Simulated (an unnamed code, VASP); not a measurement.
F in VASP and in the unnamed code

```
F
1.0
     2.44145   -1.52497    0.25071
     2.44145    1.52497    0.25071
    -0.71375    0.00000    6.07544
F
4
Direct
  0.89671 0.60448 0.10221
  0.39552 0.10329 0.39779
  0.10329 0.39552 0.89779
  0.60448 0.89671 0.60221
```

Alike in both runs: functional LDA; k mesh 6 × 6 × 3; occupations fermi-dirac, width 0.05 eV; no spin polarisation.

The unnamed code relaxed the structure, and its values are those at the end. VASP's run is a single point on that final structure, the one shown.

|  | VASP | unnamed code |
| --- | --- | --- |
| version | VASP 6.6.1 | unnamed code |
| potentials or method | VASP PAW LDA potentials, release 64 (F), cutoff 520 eV | plane waves (420 eV) with PAW, scalar-relativistic |
| valence electrons in the cell | 28 | 28 |

|  | VASP | unnamed code | unnamed code less VASP |
| --- | --- | --- | --- |
| pressure (GPa) | 1.1 | 0.0 | -1.06 |
| rms of the force components (eV/Å) | 0.332 | 0.000 | -0.3318 |

LDA's correlation is that of Perdew and Zunger in VASP and of Perdew and Wang (1992) in the unnamed code.
